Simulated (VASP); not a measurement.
# Fe3Ge (P1) in VASP: single point with PBEsol

Aim: the single point of Fe3Ge with PBEsol.

Program: VASP 6.6.1. These are calculated values, not measurements. Logs are shortened: lines on timing, memory, paths and dates and some standing lists are left out, and cuts for length are marked.

### Step 1. The cell of the first run

The typed cell holds 4 atoms: a = 3.661 Å, b = 3.661 Å, c = 3.661 Å, α = 90.00°, β = 90.00°, γ = 90.00°.

### Step 2. Single point, PBEsol, collinear spin, ferromagnetic start (atoms moved at random)

File INCAR:

```
SYSTEM = Fe3Ge
PREC = Accurate
ENCUT = 520
EDIFF = 1E-6
ISMEAR = -1
SIGMA = 0.05
LREAL = .FALSE.
LASPH = .TRUE.
NELM = 150
ALGO = Normal
ISIF = 2
LWAVE = .FALSE.
LCHARG = .TRUE.
ISPIN = 2
MAGMOM = 0 3 3 3
LORBIT = 11
LMAXMIX = 4
GGA = PS
LELF = .TRUE.
LVHAR = .TRUE.
NBANDS = 31
```

File KPOINTS:

```
regular mesh
0
G
  7 7 7
  0 0 0
```

File POSCAR:

```
Fe3Ge
1.0
    3.6605005200      0.0000000000      0.0000000000
    0.0000000000      3.6605005200      0.0000000000
    0.0000000000      0.0000000000      3.6605005200
Ge Fe
1 3
Direct
   -0.0176500000      0.0011910000      0.0089700000
    0.5087000000      0.0087820000      0.5087540000
    0.4966350000      0.5154850000      0.0115320000
    0.0041260000      0.4931650000      0.5008310000
```

Potentials or basis: VASP PAW PBE potentials, release 64 (Ge_d, Fe).

The run is started by

```bash
cat potpaw_PBE.64/Ge_d/POTCAR potpaw_PBE.64/Fe/POTCAR > POTCAR
mpirun -np 1 vasp_std > vasp.out
```

OUTCAR:

```text
SYSTEM = Fe3Ge
   PREC = Accurate
   ENCUT = 520
   EDIFF = 1E-6
   ISMEAR = -1
   LREAL = .FALSE.
   LASPH = .TRUE.
   NELM = 150
   ISIF = 2
   ISPIN = 2
   LORBIT = 11
   GGA = PS

 ion  position               nearest neighbor table
   1  0.982  0.001  0.009-   3 2.51   2 2.52   2 2.52   4 2.55   3 2.59   3 2.59   4 2.59   4 2.59
                             4 2.63   2 2.66   2 2.66   3 2.66
   2  0.509  0.009  0.509-   1 2.52   1 2.52   4 2.54   4 2.56   3 2.56   3 2.58   3 2.60   3 2.61
                             4 2.62   4 2.64   1 2.66   1 2.66
   3  0.497  0.515  0.012-   1 2.51   4 2.54   2 2.56   2 2.58   4 2.58   1 2.59   1 2.59   4 2.60
                             2 2.60   2 2.61   4 2.64   1 2.66
   4  0.004  0.493  0.501-   2 2.54   3 2.54   1 2.55   2 2.56   3 2.58   1 2.59   1 2.59   3 2.60
                             2 2.62   1 2.63   3 2.64   2 2.64

  LATTYP: Found a simple cubic cell.
 ALAT       =     3.6605005200

  Lattice vectors:

 A1 = (   3.6605005200,   0.0000000000,   0.0000000000)
 A2 = (   0.0000000000,   3.6605005200,   0.0000000000)
 A3 = (   0.0000000000,   0.0000000000,   3.6605005200)

Analysis of symmetry for initial positions (statically):
=====================================================================
 Subroutine PRICEL returns:
 Original cell was already a primitive cell.

 Routine SETGRP: Setting up the symmetry group for a
 simple cubic supercell.

 Subroutine GETGRP returns: Found  1 space group operations
 (whereof  1 operations were pure point group operations)
 out of a pool of 48 trial point group operations.

The static configuration has the point symmetry C_1 .

Analysis of symmetry for dynamics (positions and initial velocities):
=====================================================================
 Subroutine PRICEL returns:
 Original cell was already a primitive cell.

 Routine SETGRP: Setting up the symmetry group for a
 simple cubic supercell.

 Subroutine GETGRP returns: Found  1 space group operations
 (whereof  1 operations were pure point group operations)
 out of a pool of 48 trial point group operations.

The dynamic configuration has the point symmetry C_1 .

Analysis of structural, dynamic, and magnetic symmetry:
=====================================================================
 Subroutine PRICEL returns:
 Original cell was already a primitive cell.

 Routine SETGRP: Setting up the symmetry group for a
 simple cubic supercell.

 Subroutine GETGRP returns: Found  1 space group operations
 (whereof  1 operations were pure point group operations)
 out of a pool of 48 trial point group operations.

[... 132 lines left out ...]
   IVDW    =     0    specifies the selected vdW correction
   LEPSILON=     F    determine dielectric tensor
   LRPA    =     F    only Hartree local field effects (RPA)
 spin polarized calculation
  energy-cutoff  :      520.00
  volume of cell :       49.05
 maximum number of plane-waves:      1357
   NGX = 13   NGY = 13   NGZ = 13

 number of electron      38.0000001 magnetization       6.3910591

 Free energy of the ion-electron system (eV)
  ---------------------------------------------------
  ext. energy  EPLUGINS =         0.00000000
  ---------------------------------------------------
  free energy    TOTEN  =       -32.09061187 eV

  energy without entropy =      -32.06158703  energy(sigma->0) =      -32.07609945

 E-fermi :   7.1673     XC(G=0): -13.0823

 val. band max:        7.1663128976   @ k =  -0.2857   0.1429  -0.4286
 cond. band min:       7.1683465968   @ k =   0.2857  -0.4286   0.1429
 fundamental gap:      0.0020336992
 Fermi energy:         7.1673470867

 spin component 1

 k-point     1 :       0.0000    0.0000    0.0000
  band No.  band energies     occupation
      1     -17.5549      1.00000
      2     -17.5545      1.00000
      3     -17.5498      1.00000
      4     -17.5493      1.00000
      5     -17.5484      1.00000
      6      -4.9992      1.00000
[... 805 lines left out ...]
     30      17.7225      0.00000
     31      18.1522      0.00000

 [... further k-points ...]

 spin component 2

 k-point     1 :       0.0000    0.0000    0.0000
  band No.  band energies     occupation
      1     -17.5806      1.00000
      2     -17.5802      1.00000
      3     -17.5732      1.00000
      4     -17.5727      1.00000
      5     -17.5719      1.00000
      6      -4.9473      1.00000
[... 805 lines left out ...]
     30      18.3590      0.00000
     31      18.6995      0.00000

 [... further k-points ...]

------------------------ aborting loop because EDIFF is reached ----------------------------------------

  FORCE on cell =-STRESS in cart. coord.  units (eV):
  Direction    XX          YY          ZZ          XY          YZ          ZX
  --------------------------------------------------------------------------------------
  -------------------------------------------------------------------------------------
  Total       -3.3345426     -3.3990335     -3.3495250      0.0725473      0.0238266     -0.0154338
  in kB     -108.9244645   -111.0310914   -109.4138714      2.3697941      0.7783085     -0.5041535
  external PRESSURE =    -109.7898091 kB  Pullay stress =       0.0000000 kB

 VOLUME and BASIS-vectors are now :
 -----------------------------------------------------------------------------
  energy-cutoff  :      520.00
  volume of cell :       49.05
      direct lattice vectors                 reciprocal lattice vectors
     3.660500520  0.000000000  0.000000000     0.273186684  0.000000000  0.000000000
     0.000000000  3.660500520  0.000000000     0.000000000  0.273186684  0.000000000
     0.000000000  0.000000000  3.660500520     0.000000000  0.000000000  0.273186684

 POSITION                                       TOTAL-FORCE (eV/Angst)
 -----------------------------------------------------------------------------------
      3.59589      0.00436      0.03283         0.549698      0.076952     -0.128706
      1.86210      0.03215      1.86229        -0.457546     -0.070495      0.018582
      1.81793      1.88693      0.04221        -0.115906     -0.324373     -0.130348
      0.01510      1.80523      1.83329         0.023754      0.317917      0.240472
 -----------------------------------------------------------------------------------
    total drift:                                0.000008      0.000121     -0.000013

  FREE ENERGIE OF THE ION-ELECTRON SYSTEM (eV)
  ---------------------------------------------------
  free  energy   TOTEN  =       -32.0906118734 eV

  energy  without entropy=      -32.0615870316  energy(sigma->0) =      -32.07609945

 total charge

# of ion       s       p       d       tot
------------------------------------------
    1        1.083   1.279  10.105  12.467
    2        0.432   0.502   6.283   7.217
    3        0.431   0.501   6.282   7.213
    4        0.431   0.500   6.280   7.211
--------------------------------------------------
tot          2.377   2.781  28.949  34.108

 magnetization (x)

# of ion       s       p       d       tot
------------------------------------------
    1       -0.001  -0.148   0.008  -0.140
    2       -0.000  -0.009   2.175   2.166
    3       -0.000  -0.009   2.178   2.169
    4       -0.000  -0.009   2.188   2.179
--------------------------------------------------
tot         -0.001  -0.174   6.549   6.374
```

stdout:

```text
POSCAR found type information on POSCAR GeFe
 POSCAR found :  2 types and       4 ions
 scaLAPACK will be used
 -----------------------------------------------------------------------------
|                                                                             |
|                                                                             |
|     You enforced a specific xc type in the INCAR file but a different       |
|     I HOPE YOU KNOW WHAT YOU ARE DOING!                                     |
|                                                                             |
 -----------------------------------------------------------------------------

 LDA part: xc-table for (Slater+PW92), standard interpolation
 POSCAR, INCAR and KPOINTS ok, starting setup
 FFT: planning ... GRIDC
 FFT: planning ... GRID_SOFT
 FFT: planning ... GRID
 WAVECAR not read
 entering main loop
```

Wall time 3.7 min (1 thread of Intel Xeon 6975P-C (Granite Rapids), shared host); peak memory 0.46 GiB.

Results:

- Free energy: -32.0906 eV
- Pressure: -11.0 GPa
- Largest force: 0.570 eV/Å
- Net moment: 6.39 μB per cell
- Site moments: Ge -0.14; Fe +2.17, +2.18 (each value once) μB
- Valence electrons inside the program's atomic spheres: Ge 12.47; Fe 7.22, 7.21 (each value once)

Forces in eV/Å, atoms in the order of the input:
```
Ge   0.550  0.077 -0.129
Fe  -0.458 -0.070  0.019
Fe  -0.116 -0.324 -0.130
Fe   0.024  0.318  0.240
```

Caveat: the cell differs from its parent crystal (atoms moved at random); the cell stands under tension; the PAW data sets were made with another functional, which shifts forces and pressure a little.
